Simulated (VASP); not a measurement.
# InSb (I-4m2) in VASP: single point with PBE

Aim: the single point of InSb with PBE.

Everything below comes from runs of VASP 6.6.1. Logs are shortened: lines on timing, memory, paths and dates and some standing lists are left out, and cuts for length are marked.

## (1) The cell of the first run

It takes space group I-4m2 (No. 119, tetragonal). The conventional cell has a = 4.398 Å, b = 4.398 Å, c = 6.478 Å, α = 90.00°, β = 90.00°, γ = 90.00°. In (site symmetry -4m2) has 4 Sb at 2.73 Å within 3.6 Å. Sb (site symmetry -4m2) has 4 In at 2.73 Å within 3.6 Å.

## (2) Single point, PBE (strain -0.040 along x and y, +0.000 along z)

Contents of INCAR:

```
SYSTEM = InSb
PREC     = Accurate       ! precision mode
ENCUT    = 520            ! plane-wave cutoff, eV
EDIFF    = 1E-6           ! SCF threshold, eV
ISMEAR   = 0              ! smearing method
SIGMA    = 0.15           ! smearing width, eV
LREAL    = .FALSE.        ! projectors in reciprocal space
LASPH    = .TRUE.         ! aspherical terms in the spheres
NELM     = 100            ! most SCF steps
ALGO     = Normal         ! electronic algorithm
ISIF     = 2              ! what is computed and relaxed
LWAVE    = .FALSE.        ! write WAVECAR
LCHARG   = .FALSE.        ! write CHGCAR
GGA      = PE             ! functional
NBANDS   = 16             ! bands
```

Contents of KPOINTS:

```
regular mesh
0
G
  12 12 12
  0 0 0
```

Contents of POSCAR:

```
InSb
1.0
    0.0000000000      3.1095360000      3.2391000000
    3.1095360000      0.0000000000      3.2391000000
    3.1095360000      3.1095360000      0.0000000000
In Sb
1 1
Direct
    0.0000000000      0.0000000000      0.0000000000
    0.7500000000      0.7500000000      0.7500000000
```

Potentials or basis: VASP PAW PBE potentials, release 64 (In_d, Sb).

The run is started by

```bash
$ cat potpaw_PBE.64/In_d/POTCAR potpaw_PBE.64/Sb/POTCAR > POTCAR
$ mpirun -np 1 vasp_std > vasp.out
```

OUTCAR:

```text
SYSTEM = InSb
   PREC = Accurate
   ENCUT = 520
   EDIFF = 1E-6
   ISMEAR = 0
   LREAL = .FALSE.
   LASPH = .TRUE.
   NELM = 100
   ISIF = 2
   GGA = PE

 ion  position               nearest neighbor table
   1  0.000  0.000  0.000-   2 2.73   2 2.73   2 2.73   2 2.73
   2  0.750  0.750  0.750-   1 2.73   1 2.73   1 2.73   1 2.73

  LATTYP: Found a body centered tetragonal cell.
 ALAT       =     4.3975479839
 C/A-ratio  =     1.4731391275

  Lattice vectors:

 A1 = (  -3.1095360000,   0.0000000000,   3.2391000000)
 A2 = (   3.1095360000,   0.0000000000,   3.2391000000)
 A3 = (   0.0000000000,   3.1095360000,  -3.2391000000)

Analysis of symmetry for initial positions (statically):
=====================================================================
 Subroutine PRICEL returns:
 Original cell was already a primitive cell.

 Routine SETGRP: Setting up the symmetry group for a
 body centered tetragonal supercell.

 Subroutine GETGRP returns: Found  8 space group operations
 (whereof  8 operations were pure point group operations)
 out of a pool of 16 trial point group operations.

The static configuration has the point symmetry D_2d.

Analysis of symmetry for dynamics (positions and initial velocities):
=====================================================================
 Subroutine PRICEL returns:
 Original cell was already a primitive cell.

 Routine SETGRP: Setting up the symmetry group for a
 body centered tetragonal supercell.

 Subroutine GETGRP returns: Found  8 space group operations
 (whereof  8 operations were pure point group operations)
 out of a pool of 16 trial point group operations.

The dynamic configuration has the point symmetry D_2d.

 Subroutine INISYM returns: Found  8 space group operations
 (whereof  8 operations are pure point group operations),
 and found     1 'primitive' translations

----------------------------------------------------------------------------------------

                                     Primitive cell

  volume of cell :      62.6391

  direct lattice vectors                    reciprocal lattice vectors
     0.000000000  3.109536000  3.239100000    -0.160795694  0.160795694  0.154363867
     3.109536000  0.000000000  3.239100000     0.160795694 -0.160795694  0.154363867
     3.109536000  3.109536000  0.000000000     0.160795694  0.160795694 -0.154363867

  length of vectors
     4.490098322  4.490098322  4.397547984     0.274843071  0.274843071  0.274843071

  position of ions in fractional coordinates (direct lattice)
     0.000000000  0.000000000  0.000000000
     0.750000000  0.750000000  0.750000000

[... 78 lines left out ...]
   EDIFFG = 0.1E-04   stopping-criterion for IOM
   NSW    =      0    number of steps for IOM
   IBRION =     -1    ionic relax: 0-MD 1-quasi-New 2-CG
   NFREE  =      0    steps in history (QN), initial steepest desc. (CG)
   ISIF   =      2    stress and relaxation
   ISYM   =      2    0-nonsym 1-usesym 2-fastsym
   POTIM  = 0.5000    time-step for ionic-motion
   TEBEG  =    0.0;   TEEND  =   0.0 temperature during run
   PSTRESS=    0.0 pullay stress
   NELECT =      18.0000    total number of electrons
   NUPDOWN=      -1.0000    fix difference up-down
   EMIN   =  10.00;   EMAX   =-10.00  energy-range for DOS
   EFERMI =   0.00;   METHOD = LEGACY
   ISMEAR =     0;   SIGMA  =   0.15  broadening in eV -4-tet -1-fermi 0-gaus
   EFERMI_NEDOS =   21; number of points for ismear=-14 and -15
   IALGO  =     38    algorithm
   IMIX   =      4    mixing-type and parameters
     AMIX     =   0.40;   BMIX     =  1.00
     AMIX_MAG =   1.60;   BMIX_MAG =  1.00
  volume/ion in A,a.u.               =      31.32       211.35
  Fermi-wavevector in a.u.,A,eV,Ry     =   1.080315  2.041500 15.879100  1.167081
  Thomas-Fermi vector in A             =   2.216303
   LORBIT       =      0    0 simple, 1 ext, 2 COOP (PROOUT), +10 PAW based schemes
   GGA     = PE    functional components
   LHFCALC =     F    Hartree Fock is set to
   AEXX    =    0.0000 exact exchange contribution
   IVDW    =     0    specifies the selected vdW correction
   LEPSILON=     F    determine dielectric tensor
   LRPA    =     F    only Hartree local field effects (RPA)
 non-spin polarized calculation
 Gauss-broadening in eV      SIGMA  =   0.15
  energy-cutoff  :      520.00
  volume of cell :       62.64
 maximum number of plane-waves:      1721
 NGX is ok and might be reduce to    36

 number of electron      18.0000004 magnetization

 Free energy of the ion-electron system (eV)
  ---------------------------------------------------
  ext. energy  EPLUGINS =         0.00000000
  ---------------------------------------------------
  free energy    TOTEN  =        -6.71931491 eV

  energy without entropy =       -6.71919913  energy(sigma->0) =       -6.71925702

 E-fermi :   6.2402     XC(G=0):  -9.0446

 val. band max:        6.0961860908   @ k =   0.0000   0.0000   0.0000
 cond. band min:       6.3019878466   @ k =   0.0000   0.0000   0.0000
 fundamental gap:      0.2058017558
 Fermi energy:         6.2402155441

 k-point     1 :       0.0000    0.0000    0.0000
  band No.  band energies     occupation
      1      -8.7978      2.00000
      2      -8.7893      2.00000
      3      -8.7893      2.00000
      4      -8.6831      2.00000
      5      -8.6807      2.00000
      6      -5.2518      2.00000
[... 433 lines left out ...]
      3      -8.7567      2.00000
      4      -8.6846      2.00000
      5      -8.6798      2.00000
      6      -3.4913      2.00000
[... 8 lines left out ...]
     15      14.4133      0.00000
     16      14.7038      0.00000

 [... further k-points ...]

------------------------ aborting loop because EDIFF is reached ----------------------------------------

  FORCE on cell =-STRESS in cart. coord.  units (eV):
  Direction    XX          YY          ZZ          XY          YZ          ZX
  --------------------------------------------------------------------------------------
  -------------------------------------------------------------------------------------
  Total        3.3065934      3.3065934      2.8895251      0.0000000     -0.0000000      0.0000000
  in kB       84.5757490     84.5757490     73.9080123      0.0000000     -0.0000000      0.0000000
  external PRESSURE =      81.0198368 kB  Pullay stress =       0.0000000 kB

 VOLUME and BASIS-vectors are now :
 -----------------------------------------------------------------------------
  energy-cutoff  :      520.00
  volume of cell :       62.64
      direct lattice vectors                 reciprocal lattice vectors
     0.000000000  3.109536000  3.239100000    -0.160795694  0.160795694  0.154363867
     3.109536000  0.000000000  3.239100000     0.160795694 -0.160795694  0.154363867
     3.109536000  3.109536000  0.000000000     0.160795694  0.160795694 -0.154363867

 POSITION                                       TOTAL-FORCE (eV/Angst)
 -----------------------------------------------------------------------------------
      0.00000      0.00000      0.00000        -0.000000     -0.000000      0.000000
      4.66430      4.66430      4.85865         0.000000      0.000000      0.000000
 -----------------------------------------------------------------------------------
    total drift:                                0.000000      0.000000     -0.000000

  FREE ENERGIE OF THE ION-ELECTRON SYSTEM (eV)
  ---------------------------------------------------
  free  energy   TOTEN  =        -6.7193149134 eV

  energy  without entropy=       -6.7191991309  energy(sigma->0) =       -6.71925702
```

stdout:

```text
POSCAR found type information on POSCAR InSb
 POSCAR found :  2 types and       2 ions
 scaLAPACK will be used
 LDA part: xc-table for (Slater+PW92), standard interpolation
 POSCAR, INCAR and KPOINTS ok, starting setup
 FFT: planning ... GRIDC
 FFT: planning ... GRID_SOFT
 FFT: planning ... GRID
 WAVECAR not read
 entering main loop
```

Wall time 2 min (1 thread of Intel Xeon Platinum 8259CL at 2.50GHz (Skylake/Cascade Lake), shared host); peak memory 0.32 GiB.

What came out:

- Free energy: -6.7193 eV
- Pressure: 8.1 GPa
- Band gap on the k mesh: 0.21 eV

Stress tensor (GPa, compression positive):
```
8.46 0.00 0.00
0.00 8.46 0.00
0.00 0.00 7.39
```

Caveat: the cell differs from its parent crystal (strain -0.040 along x and y, +0.000 along z); the cell stands under pressure; semilocal functionals underestimate gaps, and a narrow one can read as zero; spin-orbit coupling is left out, which moves the levels of the heavy elements. A k mesh can miss the band edges.
